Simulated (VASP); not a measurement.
Crystal: Ga2H3.

```
Ga H
1.0
     0.00000    3.81449    3.81449
     3.81449    0.00000    3.81449
     3.81449    3.81449    0.00000
Ga H
4 6
Direct
  0.00000 0.00000 0.00000
  0.75000 0.75000 0.75000
  0.25000 0.25000 0.25000
  0.50000 0.50000 0.50000
  0.28702 0.71298 0.71298
  0.71298 0.28702 0.28702
  0.71298 0.28702 0.71298
  0.28702 0.71298 0.28702
  0.71298 0.71298 0.28702
  0.28702 0.28702 0.71298
```

The cell was generated, and may not be a known phase.

| Property | Result |
| --- | --- |
| Program | VASP 6.6.1 |
| Task | relaxation of cell and atoms |
| Functional | PBE |
| Potentials or basis | VASP PAW PBE potentials, release 64 (Ga_d, H) |
| Cutoff | 600 eV |
| k mesh | 4 × 4 × 4 |
| Occupations | gaussian, width 0.1 eV |
| Spin | no spin polarisation |

At the start: pressure 6.1 GPa; volume 11.10 Å³/atom.

**Question.** Where does the relaxation end?

**Answer.** Over 8 steps the energy falls by 73.6 meV/atom and the volume is 11.19 Å³/atom (+0.8 %); space group Fm-3m (No. 225, to 0.1 Å) before, Pm-3m (No. 221, to 0.1 Å).

Step by step:
| step | energy change (eV) | largest force (eV/Å) | pressure (GPa) | volume (Å³) |
| --- | --- | --- | --- | --- |
| 1 | 0.0000 | 1.3453 | 6.10 | 111.00 |
| 2 | -0.5023 | 0.5655 | 0.65 | 117.93 |
| 3 | -0.5799 | 0.2394 | -1.85 | 122.38 |
| 4 | -0.6270 | 0.2194 | -1.40 | 119.99 |
| 5 | -0.7081 | 0.1668 | 0.43 | 113.03 |
| 6 | -0.7121 | 0.1473 | 1.24 | 110.74 |
| 7 | -0.7329 | 0.0461 | 0.50 | 111.45 |
| 8 | -0.7364 | 0.0046 | 0.02 | 111.92 |

Final structure:
```cif
data_structure
_symmetry_space_group_name_H-M 'P 1'
_symmetry_Int_Tables_number 1
_cell_length_a 5.4092
_cell_length_b 5.4092
_cell_length_c 5.4092
_cell_angle_alpha 60.000
_cell_angle_beta 60.000
_cell_angle_gamma 60.000
_cell_volume 111.92
loop_
_atom_site_label
_atom_site_type_symbol
_atom_site_fract_x
_atom_site_fract_y
_atom_site_fract_z
_atom_site_occupancy
Ga1 Ga 0.00000 0.00000 0.00000 1
Ga2 Ga 0.75000 0.75000 0.75000 1
Ga3 Ga 0.25000 0.25000 0.25000 1
Ga4 Ga 0.50000 0.50000 0.50000 1
H1 H 0.25605 0.74395 0.74395 1
H2 H 0.74395 0.25605 0.25605 1
H3 H 0.74395 0.25605 0.74395 1
H4 H 0.25605 0.74395 0.25605 1
H5 H 0.74395 0.74395 0.25605 1
H6 H 0.25605 0.25605 0.74395 1
```

Caveat: the highest band is partly filled, so the run has too few bands.

Run time: the PBE cell relaxation behind this (10 atoms in its input) took 2.7 min of wall time on one MPI rank of Intel Xeon 6975P-C (Granite Rapids). Command: `mpirun -np 1 vasp_std > vasp.out`. The host was shared, so the time is rough.
